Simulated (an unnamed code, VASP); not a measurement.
Two plane-wave programs on Nb3Sn

INCAR

```
SYSTEM = Nb3Sn
PREC = Accurate ; ENCUT = 520
EDIFF = 1E-6 ; ISMEAR = 0
SIGMA = 0.03 ; LREAL = .FALSE.
LASPH = .TRUE. ; NELM = 100
ALGO = Normal ; ISIF = 2
LWAVE = .FALSE. ; LCHARG = .FALSE.
GGA = PE ; NBANDS = 63
```

File KPOINTS:

```
Automatic mesh
0
G
  10 10 10
  0 0 0
```

File POSCAR:

```
Nb3Sn
1.0
    5.3193561826      0.0000000000      0.0000000000
    0.0000000000      5.3193561826      0.0000000000
    0.0000000000      0.0000000000      5.3193561826
Nb Sn
6 2
Direct
    0.2500000000      0.0000000000      0.5000000000
    0.5000000000      0.7500000000      0.0000000000
    0.7500000000      0.0000000000      0.5000000000
    0.5000000000      0.2500000000      0.0000000000
    0.0000000000      0.5000000000      0.7500000000
    0.0000000000      0.5000000000      0.2500000000
    0.0000000000      0.0000000000      0.0000000000
    0.5000000000      0.5000000000      0.5000000000
```

Input for the unnamed code:

```yaml
crystal:
  lattice:
    - [5.3193561826, 0.0, 0.0]
    - [0.0, 5.3193561826, 0.0]
    - [0.0, 0.0, 5.3193561826]
  atoms:
    - { symbol: Nb, position: [0.25, 0.0, 0.5] }
    - { symbol: Nb, position: [0.5, 0.75, 0.0] }
    - { symbol: Nb, position: [0.75, 0.0, 0.5] }
    - { symbol: Nb, position: [0.5, 0.25, 0.0] }
    - { symbol: Nb, position: [0.0, 0.5, 0.75] }
    - { symbol: Nb, position: [0.0, 0.5, 0.25] }
    - { symbol: Sn, position: [0.0, 0.0, 0.0] }
    - { symbol: Sn, position: [0.5, 0.5, 0.5] }
basis:
  ecutwfc: 420
kpoints:
  mp_grid: { grid: [10, 10, 10] }
  band_path:
    path:
      - [[0.0, 0.0, 0.0], [0.0, 0.5, 0.0], [0.5, 0.5, 0.0], [0.0, 0.0, 0.0], [0.5, 0.5, 0.5], [0.0, 0.5, 0.0]]
      - [[0.5, 0.5, 0.5], [0.5, 0.5, 0.0]]
    npoints: 10
hamiltonian:
  xc: pbe
scf:
  occupations: { method: gaussian, width: 0.03 }
  n_extra_bands: 10
output:
  forces: true
  stress: true
  eigenvalues: true
  dos: { projected: false, de: 0.02, nscf_kmesh: { grid: [15, 15, 15] } }
```

Alike in both runs: task single point; functional PBE; k mesh 10 × 10 × 10; occupations gaussian, width 0.03 eV; no spin polarisation.

|  | VASP | unnamed code |
| --- | --- | --- |
| version | VASP 6.6.1 | unnamed code |
| potentials or method | VASP PAW PBE potentials, release 64 (Nb_sv, Sn_d) | scalar-relativistic, plane waves, PAW |
| plane-wave cutoff (eV) | 520 | 420 |
| valence electrons in the cell | 106 | 106 |

```csv
,VASP,unnamed code,unnamed code less VASP
gap on the k mesh at the Fermi level (eV),none,none,-
pressure (GPa),-0.2,0.0,+0.24
```

A gap of «none» marks a metal or a gap that the smearing closes. The functional is the same, so the differences come from potentials, cutoffs and numerics.

Time and hardware:

|  | unnamed code | VASP |
| --- | --- | --- |
| wall time | 51 s | not given |
| run on | 2 threads | 1 core |
| processor | AMD EPYC (Zen 3) | Intel Xeon 6975P-C (Granite Rapids) |
| launch command | `dft run input.yaml --threads 2 --pin off --max-ram 5120MiB --backend cpu --events-out ev --progress --plain --runs-dir out` | `mpirun -np 1 vasp_std > vasp.out` |

Each run was timed once on a shared host, so it is rough. A time includes anything else that the run computed. The unnamed code was a development build.
